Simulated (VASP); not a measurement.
# Ga (C2/c) in VASP: notebook, part 2 of 3

VASP 6.6.1. The steps go on from the part before.

## (3) Single point, LDA

INCAR reads:

```
ALGO     = Normal         # electronic algorithm
EDIFF    = 1E-6           # SCF threshold, eV
ENCUT    = 520            # plane-wave cutoff, eV
ISIF     = 2              # what is computed and relaxed
ISMEAR   = -1             # smearing method
ISYM     = 0            
LASPH    = T              # aspherical terms in the spheres
LCHARG   = F              # write CHGCAR
LREAL    = F              # projectors in reciprocal space
LWAVE    = F              # write WAVECAR
NBANDS   = 20             # bands
NELM     = 100            # most SCF steps
PREC     = Accurate       # precision mode
SIGMA    = 0.1            # smearing width, eV
```

KPOINTS reads:

```
k-points
0
Gamma
  12 12 8
```

POSCAR reads:

```
Ga
1.0
   -2.9459815191      2.5876748077      1.3171732077
    2.5876748077     -2.9459815191      1.3171732077
    2.6405262906      2.6405262906     -1.9734126058
Ga
2
Direct
    0.9916734366      0.0083265634      0.0000000000
    0.7583265634      0.2416734366      0.5000000000
```

Potentials or basis: VASP PAW LDA potentials, release 64 (Ga_d).

Run with:

```sh
$ cat potpaw_LDA.64/Ga_d/POTCAR > POTCAR
$ mpirun -np 1 vasp_std > vasp.out
```

OUTCAR:

```text
EDIFF = 1E-6
   ENCUT = 520
   ISIF = 2
   ISMEAR = -1
   ISYM = 0
   LASPH = T
   LREAL = F
   NELM = 100
   PREC = Accurate

 ion  position               nearest neighbor table
   1  0.992  0.008  0.000-   2 2.66   2 2.66   2 2.79   2 2.79   2 2.81   2 2.81
   2  0.758  0.242  0.500-   1 2.66   1 2.66   1 2.79   1 2.79   1 2.81   1 2.81

IMPORTANT INFORMATION: All symmetrisations will be switched off!
NOSYMM: (Re-)initialisation of all symmetry stuff for point group C_1.

----------------------------------------------------------------------------------------

                                     Primitive cell

  volume of cell :      34.5797

  direct lattice vectors                    reciprocal lattice vectors
    -2.945981519  2.587674808  1.317173208     0.067542758  0.248255101  0.422553574
     2.587674808 -2.945981519  1.317173208     0.248255101  0.067542758  0.422553574
     2.640526291  2.640526291 -1.973412606     0.210782316  0.210782316  0.057338487

  length of vectors
     4.136401006  4.136401006  4.223637709     0.494716224  0.494716224  0.303555714

  position of ions in fractional coordinates (direct lattice)
     0.991673437  0.008326563  0.000000000
     0.758326563  0.241673437  0.500000000

  ion indices of the primitive-cell ions
   primitive index   ion index
                 1           1
                 2           2

----------------------------------------------------------------------------------------

 KPOINTS: k-points

Automatic generation of k-mesh.
 Grid dimensions read from file:
 generate k-points for:   12   12    8

 Generating k-lattice:

  Cartesian coordinates                     Fractional coordinates (reciprocal lattice)
     0.005628563  0.020687925  0.035212798     0.083333333  0.000000000  0.000000000
     0.020687925  0.005628563  0.035212798     0.000000000  0.083333333  0.000000000
     0.026347789  0.026347789  0.007167311     0.000000000  0.000000000  0.125000000

  Length of vectors
     0.041226352  0.041226352  0.037944464

  Shift w.r.t. Gamma in fractional coordinates (k-lattice)
     0.000000000  0.000000000  0.000000000

 Subroutine IBZKPT returns following result:
 ===========================================

 Found    580 irreducible k-points:

 Following reciprocal coordinates:
            Coordinates               Weight
  0.000000  0.000000  0.000000      1.000000
  0.083333  0.000000  0.000000      2.000000
  0.000000 -0.083333 -0.000000      2.000000
  0.166667 -0.000000  0.000000      2.000000
  0.000000 -0.166667 -0.000000      2.000000
  0.250000 -0.000000  0.000000      2.000000
[... 16 lines left out ...]
  0.500000  0.083333  0.000000      2.000000
 -0.083333  0.500000  0.000000      2.000000
 [... further k-points ...]
   k-points           NKPTS =    580   k-points in BZ     NKDIM =    580   number of bands    NBANDS=     20
   number of dos      NEDOS =    301   number of ions     NIONS =      2
   total plane-waves  NPLWV =  32768
   dimension x,y,z NGX =    32 NGY =   32 NGZ =   32
   dimension x,y,z NGXF=    64 NGYF=   64 NGZF=   64
   ions per type =               2
   NGX,Y,Z   is equivalent  to a cutoff of  12.86, 12.86, 12.60 a.u.
   NGXF,Y,Z  is equivalent  to a cutoff of  25.72, 25.72, 25.19 a.u.
 SYSTEM =  unknown system
   PREC   = accura    normal or accurate (medium, high low for compatibility)
   ISTART =      0    job   : 0-new  1-cont  2-samecut
   ICHARG =      2    charge: 1-file 2-atom 10-const
   ISPIN  =      1    spin polarized calculation?
   LNONCOLLINEAR =      F non collinear calculations
   LSORBIT =      F    spin-orbit coupling
   LASPH  =      T    aspherical Exc in radial PAW
   ENCUT  =  520.0 eV  38.22 Ry    6.18 a.u.   7.69  7.69  7.85*2*pi/ulx,y,z
   NELM   =    100;   NELMIN=  2; NELMDL= -5     # of ELM steps
   EDIFF  = 0.1E-05   stopping-criterion for ELM
   LREAL  =      F    real-space projection
   EDIFFG = 0.1E-04   stopping-criterion for IOM
   NSW    =      0    number of steps for IOM
   IBRION =     -1    ionic relax: 0-MD 1-quasi-New 2-CG
   NFREE  =      0    steps in history (QN), initial steepest desc. (CG)
   ISIF   =      2    stress and relaxation
   ISYM   =      0    0-nonsym 1-usesym 2-fastsym
   POTIM  = 0.5000    time-step for ionic-motion
   TEBEG  =    0.0;   TEEND  =   0.0 temperature during run
   PSTRESS=    0.0 pullay stress
   NELECT =      26.0000    total number of electrons
   NUPDOWN=      -1.0000    fix difference up-down
   EMIN   =  10.00;   EMAX   =-10.00  energy-range for DOS
   EFERMI =   0.00;   METHOD = LEGACY
   ISMEAR =    -1;   SIGMA  =   0.10  broadening in eV -4-tet -1-fermi 0-gaus
   EFERMI_NEDOS =   21; number of points for ismear=-14 and -15
   IALGO  =     38    algorithm
   IMIX   =      4    mixing-type and parameters
     AMIX     =   0.40;   BMIX     =  1.00
     AMIX_MAG =   1.60;   BMIX_MAG =  1.00
  volume/ion in A,a.u.               =      17.29       116.68
  Fermi-wavevector in a.u.,A,eV,Ry     =   1.488649  2.813139 30.151543  2.216076
  Thomas-Fermi vector in A             =   2.601657
   LORBIT       =      0    0 simple, 1 ext, 2 COOP (PROOUT), +10 PAW based schemes
   GGA     = CA    functional components
   LHFCALC =     F    Hartree Fock is set to
   AEXX    =    0.0000 exact exchange contribution
   IVDW    =     0    specifies the selected vdW correction
   LEPSILON=     F    determine dielectric tensor
   LRPA    =     F    only Hartree local field effects (RPA)
 non-spin polarized calculation
  energy-cutoff  :      520.00
  volume of cell :       34.58
 maximum number of plane-waves:       945
   NGX = 15   NGY = 15   NGZ = 15

 number of electron      25.9999998 magnetization

 Free energy of the ion-electron system (eV)
  ---------------------------------------------------
  ext. energy  EPLUGINS =         0.00000000
  ---------------------------------------------------
  free energy    TOTEN  =        -7.18752661 eV

  energy without entropy =       -7.16729058  energy(sigma->0) =       -7.17740860

 E-fermi :   6.1032     XC(G=0): -11.7318

 val. band max:        6.0970388674   @ k =  -0.4167   0.4167   0.2500
 cond. band min:       6.1111743474   @ k =   0.3333   0.3333   0.0000
 fundamental gap:      0.0141354801
 Fermi energy:         6.1031773082

 k-point     1 :       0.0000    0.0000    0.0000
  band No.  band energies     occupation
      1      -9.2823      2.00000
      2      -9.2779      2.00000
      3      -9.2291      2.00000
      4      -9.2212      2.00000
      5      -8.8795      2.00000
      6      -8.8790      2.00000
[... 12 lines left out ...]
     19      17.3910      0.00000
     20      19.9568      0.00000

 k-point     2 :       0.0833    0.0000    0.0000
  band No.  band energies     occupation
      1      -9.2813      2.00000
      2      -9.2486      2.00000
      3      -9.2092      2.00000
      4      -9.1784      2.00000
      5      -8.9201      2.00000
      6      -8.8990      2.00000
[... 12 lines left out ...]
     19      16.7661      0.00000
     20      21.2607      0.00000

 k-point     3 :       0.0000   -0.0833   -0.0000
  band No.  band energies     occupation
      1      -9.2813      2.00000
      2      -9.2486      2.00000
      3      -9.2092      2.00000
      4      -9.1784      2.00000
      5      -8.9201      2.00000
      6      -8.8990      2.00000
[... 12 lines left out ...]
     19      16.7661      0.00000
     20      21.2606      0.00000

 k-point     4 :       0.1667   -0.0000    0.0000
  band No.  band energies     occupation
      1      -9.2596      2.00000
      2      -9.1816      2.00000
      3      -9.1518      2.00000
      4      -9.0822      2.00000
      5      -9.0034      2.00000
      6      -8.9477      2.00000
[... 429 lines left out ...]
 k-point    23 :       0.5000    0.0833    0.0000
  band No.  band energies     occupation
      1      -9.2397      2.00000
      2      -9.1863      2.00000
      3      -9.1650      2.00000
      4      -9.1352      2.00000
      5      -8.9492      2.00000
      6      -8.9003      2.00000
[... 12 lines left out ...]
     19      17.3523      0.00000
     20      18.4994      0.00000

 k-point    24 :      -0.0833    0.5000    0.0000
  band No.  band energies     occupation
      1      -9.2397      2.00000
      2      -9.1863      2.00000
      3      -9.1650      2.00000
      4      -9.1352      2.00000
      5      -8.9492      2.00000
      6      -8.9003      2.00000
[... 12 lines left out ...]
     19      17.3523      0.00000
     20      18.4994      0.00000

 [... further k-points ...]

------------------------ aborting loop because EDIFF is reached ----------------------------------------

  FORCE on cell =-STRESS in cart. coord.  units (eV):
  Direction    XX          YY          ZZ          XY          YZ          ZX
  --------------------------------------------------------------------------------------
  -------------------------------------------------------------------------------------
  Total        0.0121463      0.0121407      0.0320024     -0.0017944     -0.0046158     -0.0046157
  in kB        0.5627747      0.5625136      1.4827651     -0.0831402     -0.2138648     -0.2138611
  external PRESSURE =       0.8693511 kB  Pullay stress =       0.0000000 kB

 VOLUME and BASIS-vectors are now :
 -----------------------------------------------------------------------------
  energy-cutoff  :      520.00
  volume of cell :       34.58
      direct lattice vectors                 reciprocal lattice vectors
    -2.945981519  2.587674808  1.317173208     0.067542758  0.248255101  0.422553574
     2.587674808 -2.945981519  1.317173208     0.248255101  0.067542758  0.422553574
     2.640526291  2.640526291 -1.973412606     0.210782316  0.210782316  0.057338487

 POSITION                                       TOTAL-FORCE (eV/Angst)
 -----------------------------------------------------------------------------------
     -2.89991      2.54160      1.31717        -0.000347      0.000345      0.000001
     -0.28838      2.57060      0.33047         0.000347     -0.000345     -0.000001
 -----------------------------------------------------------------------------------
    total drift:                                0.000002     -0.000001     -0.000003

  FREE ENERGIE OF THE ION-ELECTRON SYSTEM (eV)
  ---------------------------------------------------
  free  energy   TOTEN  =        -7.1875266138 eV

  energy  without entropy=       -7.1672905848  energy(sigma->0) =       -7.17740860
```

Run time: 1.9 min. Hardware: 1 thread of Intel Xeon 6975P-C (Granite Rapids), shared host; peak memory 0.41 GiB.

Results:

* Free energy: -7.1875 eV
* Pressure: 0.1 GPa
* Band gap on the k mesh: zero (bands 13 and 14 overlap by 8.40 eV)

Stress tensor (GPa, compression positive):
```
 0.06 -0.01 -0.02
-0.01  0.06 -0.02
-0.02 -0.02  0.15
```

(Part 2 of 3 ends here.)
